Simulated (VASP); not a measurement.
A run of VASP 6.6.1:

File INCAR:

```
SYSTEM = CdTe
  ALGO = Normal
  EDIFF = 1E-6
  ENCUT = 500
  GGA = CA
  GGA_COMPAT = .FALSE.
  ISIF = 2
  ISMEAR = 0
  LASPH = .TRUE.
  LCHARG = .FALSE.
  LREAL = .FALSE.
  LWAVE = .FALSE.
  NBANDS = 16
  NELM = 120
  PREC = Accurate
  SIGMA = 0.02
```

Contents of KPOINTS:

```
k-points
0
G
  8 8 8
  0 0 0
```

Contents of POSCAR:

```
CdTe
1.0
    0.0000000000      3.2045869547      3.2045869547
    3.2045869547      0.0000000000      3.2045869547
    3.2045869547      3.2045869547      0.0000000000
Cd Te
1 1
Direct
    0.0000000000      0.0000000000      0.0000000000
    0.2500000000      0.2500000000      0.2500000000
```

Potentials or basis: VASP PAW LDA potentials, release 64 (Cd, Te).

Launch:

```sh
$ cat potpaw_LDA.64/Cd/POTCAR potpaw_LDA.64/Te/POTCAR > POTCAR
$ mpirun -np 1 vasp_std > vasp.out
```

Hardware: 1 thread of Intel Xeon 8481C, with other jobs on the host.

Estimate the wall time of this run.

Run time: 13 s on 1 thread of Intel Xeon 8481C, with other jobs on the host, peak memory 0.19 GiB. Counts: scf iterations 12, k points 29.
